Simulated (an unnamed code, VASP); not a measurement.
## Two plane-wave programs on Mg2CdO3

```
CELL_PARAMETERS angstrom
3.11810 0.00000 0.00000
-1.55905 2.70035 0.00000
0.00000 0.00000 7.78630
ATOMIC_POSITIONS crystal
Mg 0.66667 0.33333 0.84374
Mg 0.33333 0.66667 0.15626
Cd 0.00000 0.00000 0.50000
O 0.33333 0.66667 0.69497
O 0.66667 0.33333 0.30503
O 0.00000 0.00000 0.00000
```

Alike in both runs: functional PBE; k mesh 6 × 6 × 2; occupations gaussian, width 0.1 eV; no spin polarisation.

The unnamed code relaxed the structure, and its values are those at the end. VASP's run is a single point on that final structure, the one shown.

|  | VASP | unnamed code |
| --- | --- | --- |
| version | VASP 6.6.1 | unnamed code |
| potentials or method | VASP PAW PBE potentials, release 64 (Mg, Cd, O) | scalar-relativistic, plane waves, PAW |
| plane-wave cutoff (eV) | 520 | 420 |
| valence electrons in the cell | 34 | 58 |

The unnamed code gave:

```
gap on the k mesh at the Fermi level (eV) : 1.95
least direct gap on the mesh (eV)         : 2.09
pressure (GPa)                            : 0.0
rms of the force components (eV/Å)        : 0.000
```

Q: Which values does VASP return?

A: gap on the k mesh at the Fermi level (eV): 1.93; least direct gap on the mesh (eV): 2.07; pressure (GPa): 0.2; rms of the force components (eV/Å): 0.038.

VASP's potentials hold 34 valence electrons a cell and the unnamed code's 58, so a difference there can come from the potentials and not from the codes.

How long it took:

|  | unnamed code | VASP |
| --- | --- | --- |
| wall time | 43 s | not given |
| run on | 1 thread | 1 core |
| processor | Arm Neoverse N1 | Intel Xeon Platinum 8488C (Sapphire Rapids) |
| launch command | `dft run input.yaml --threads 1 --pin off --max-ram 2560MiB --backend cpu --events-out ev --progress --plain --runs-dir out` | `mpirun -np 1 vasp_std > vasp.out` |

Each run was timed once on a host shared with other jobs, which can slow it. The unnamed code's time covers its whole relaxation, of 9 steps. The unnamed code was a development build.
